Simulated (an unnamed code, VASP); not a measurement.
This is a calculation of MnS for the unnamed code.

File input.yaml:

```yaml
crystal:
  lattice:
    - [3.9535769233, 0.0, 0.0]
    - [-1.9767884617, 3.4238980514, 0.0]
    - [0.0, 0.0, 6.34252886]
  atoms:
    - { symbol: Mn, position: [0.6666666667, 0.3333333333, 0.49884467] }
    - { symbol: Mn, position: [0.3333333333, 0.6666666667, 0.99884467] }
    - { symbol: S, position: [0.3333333333, 0.6666666667, 0.6261543] }
    - { symbol: S, position: [0.6666666667, 0.3333333333, 0.1261543] }
hamiltonian:
  xc: pbe
  pseudopotentials: { kind: paw }
kpoints:
  mp_grid: { grid: [8, 8, 4] }
scf:
  occupations: { method: fermi_dirac, width: 0.05 }
output:
  forces: true
  stress: true
  eigenvalues: true
```

Potentials or basis: unnamed-code PAW.

The run is started by

```sh
$ dft run input.yaml --threads 2 --pin off --max-ram 5632MiB --backend cpu --events-out ev --progress --plain --runs-dir out
```

**Question.** Translate it to VASP 6.6.1. Potentials there: VASP PAW PBE potentials, release 64 (Mn_pv, S).

**Answer.** As run (the cutoff follows the program's own potentials):

INCAR

```
SYSTEM = MnS
  PREC = Accurate
  ENCUT = 520
  EDIFF = 1E-6
  ISMEAR = -1
  SIGMA = 0.05
  LREAL = .False.
  LASPH = .True.
  NELM = 80
  ALGO = Normal
  ISIF = 2
  LWAVE = .False.
  LCHARG = .True.
  GGA = PE
  LELF = .True.
  LVHAR = .True.
  NBANDS = 27
```

The input KPOINTS:

```
regular mesh
0
Gamma
  8 8 4
  0 0 0
```

POSCAR

```
MnS
1.0
    3.9535769233      0.0000000000      0.0000000000
   -1.9767884617      3.4238980514      0.0000000000
    0.0000000000      0.0000000000      6.3425288600
Mn S
2 2
Direct
    0.6666666667      0.3333333333      0.4988446700
    0.3333333333      0.6666666667      0.9988446700
    0.3333333333      0.6666666667      0.6261543000
    0.6666666667      0.3333333333      0.1261543000
```

Potentials or basis: VASP PAW PBE potentials, release 64 (Mn_pv, S).

The run is started by

```sh
$ cat potpaw_PBE.64/Mn_pv/POTCAR potpaw_PBE.64/S/POTCAR > POTCAR
$ mpirun -np 1 vasp_std > vasp.out
```

Both were run:

|  | VASP | unnamed code | unnamed code less VASP |
| --- | --- | --- | --- |
| gap on the k mesh at the Fermi level (eV) | none | none | - |
| pressure (GPa) | -19.6 | -19.9 | -0.25 |
| traceless stress, the component that is largest in VASP (GPa) | 1.22 | 1.23 | +0.014 |
| rms of the force components (eV/Å) | 0.075 | 0.073 | -0.0013 |

Atom by atom the forces differ by 0.001 eV/Å (rms over components). A gap of «none» marks a metal or a gap that the smearing closes. VASP's potentials hold 38 valence electrons a cell and the unnamed code's 42, so a difference there can come from the potentials and not from the codes.

Cost of the runs:

- unnamed code: 3.7 s of wall time on 2 threads of an Arm Neoverse V1, started by `dft run input.yaml --threads 2 --pin off --max-ram 5632MiB --backend cpu --events-out ev --progress --plain --runs-dir out`.

Each run was timed once on a host shared with other jobs, which can slow it. A run may also have computed things that aren't shown. The unnamed code was a development build.
